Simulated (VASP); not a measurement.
Input of a VASP 6.6.1 run:

INCAR

```
SYSTEM = PrScO
PREC = Accurate
ENCUT = 600
EDIFF = 1E-6
ISMEAR = 0
SIGMA = 0.2
LREAL = .False.
LASPH = .True.
NELM = 200
ALGO = Normal
ISIF = 2
LWAVE = .False.
LCHARG = .True.
GGA = PE
LELF = .True.
LVHAR = .True.
NBANDS = 37
GGA_COMPAT = .False.
LMAXMIX = 6
```

Contents of KPOINTS:

```
Automatic mesh
0
Gamma
  4 4 2
  0 0 0
```

Contents of POSCAR:

```
PrScO
1.0
    4.4017599723     -0.0000000030      0.0000000000
   -2.2008799836      3.8120359589      0.0000000000
    0.0000000000      0.0000000000      9.4806932207
Pr Sc O
2 2 2
Direct
    0.0000000000      0.0000000000      0.2729639254
    0.0000000000      0.0000000000      0.7270360746
    0.3333333333      0.6666666667      0.0000000000
    0.6666666667      0.3333333333      0.0000000000
    0.0000000000      0.0000000000      0.5000000000
    0.0000000000      0.0000000000      0.0000000000
```

Potentials or basis: VASP PAW PBE potentials, release 64 (Pr_3, Sc_sv, O), 4f in core.

The run is started by

```sh
$ cat potpaw_PBE.64/Pr_3/POTCAR potpaw_PBE.64/Sc_sv/POTCAR potpaw_PBE.64/O/POTCAR > POTCAR
$ mpirun -np 1 vasp_std > vasp.out
```

Estimate the pressure.

0.2 GPa.

What does it give for the largest force?

0.029 eV/Å.

Predict the band gap on the k mesh.

zero (bands 28 and 29 overlap by 0.08 eV).

Forces in eV/Å, atoms in the order of the input:
```
Pr   0.000  0.000  0.029
Pr   0.000  0.000 -0.029
Sc   0.000  0.000  0.000
Sc   0.000  0.000  0.000
O    0.000  0.000  0.000
O    0.000  0.000  0.000
```

Caveat: the k points lie up to 0.41 Å⁻¹ apart; spin-orbit coupling is left out, which moves the levels of the heavy elements; the 4f electrons are frozen in the core, so they carry no moment and show no levels; the run has no spin polarisation. With open d or f shells a metallic result of PBE can be an artefact of self-interaction; +U or a hybrid may open a gap.

The PBE single point behind this (6 atoms in its input) took 82 s of wall time on one MPI rank of Intel Xeon Platinum 8488C (Sapphire Rapids). The host was shared with other jobs.
